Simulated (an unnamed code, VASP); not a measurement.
Fe7Co in VASP and in the unnamed code

```
Fe Co
1.0
    -2.85057    2.85057    2.85057
     2.85057   -2.85057    2.85057
     2.85057    2.85057   -2.85057
Fe Co
7 1
Cartesian
  2.8506 0.0000 0.0000
  0.0000 0.0000 2.8506
  0.0000 2.8506 0.0000
  1.4253 1.4253 -1.4253
  1.4253 -1.4253 1.4253
  -1.4253 1.4253 1.4253
  1.4253 1.4253 1.4253
  0.0000 0.0000 0.0000
```

Alike in both runs: functional r2SCAN; k mesh 10 × 10 × 10; occupations gaussian, width 0.1 eV; collinear spin.

The unnamed code relaxed the structure, and its values are those at the end. VASP's run is a single point on that final structure, the one shown.

```csv
,VASP,unnamed code
version,VASP 6.6.1,unnamed code
potentials or method,"VASP PAW PBE potentials, release 64 (Fe, Co)","scalar-relativistic, plane waves, PAW"
plane-wave cutoff (eV),660,500
valence electrons in the cell,65,129
```

```csv
,VASP,unnamed code,unnamed code less VASP
gap on the k mesh at the Fermi level (eV),none,none,-
pressure (GPa),-0.3,0.0,+0.35
net moment per atom (μB),2.52,2.53,+0.002
size of the moment on the site where the two differ most (μB),1.82,1.93,+0.113
```

VASP's potentials were made for PBE, not for r2SCAN. Site moments also hang on the region over which each program counts them. A gap of «none» marks a metal or a gap that the smearing closes. With one functional, cell and mesh, what is left measures potentials, basis and numerics. VASP's potentials hold 65 valence electrons a cell and the unnamed code's 129, so a difference there can come from the potentials and not from the codes.

Noted on VASP's run: too few bands were computed for a metal, which touches its energy and stress.

Run times:

|  | VASP | unnamed code |
| --- | --- | --- |
| wall time | not given | 200 s |
| run on | 4 cores (one MPI rank each) | 2 threads |
| processor | Intel Xeon 6975P-C (Granite Rapids) | Intel Xeon 6975P-C (Granite Rapids) |
| launch command | `mpirun -np 4 vasp_std > vasp.out` | `dft run input.yaml --threads 2 --pin off --max-ram 5120MiB --backend cpu --events-out ev --progress --plain --runs-dir out` |

Each time is that of a single run on a host shared with other jobs, which can slow it. The unnamed code's time covers its whole relaxation, of 4 steps. The unnamed code was a development build. These times show the scale of the cost.
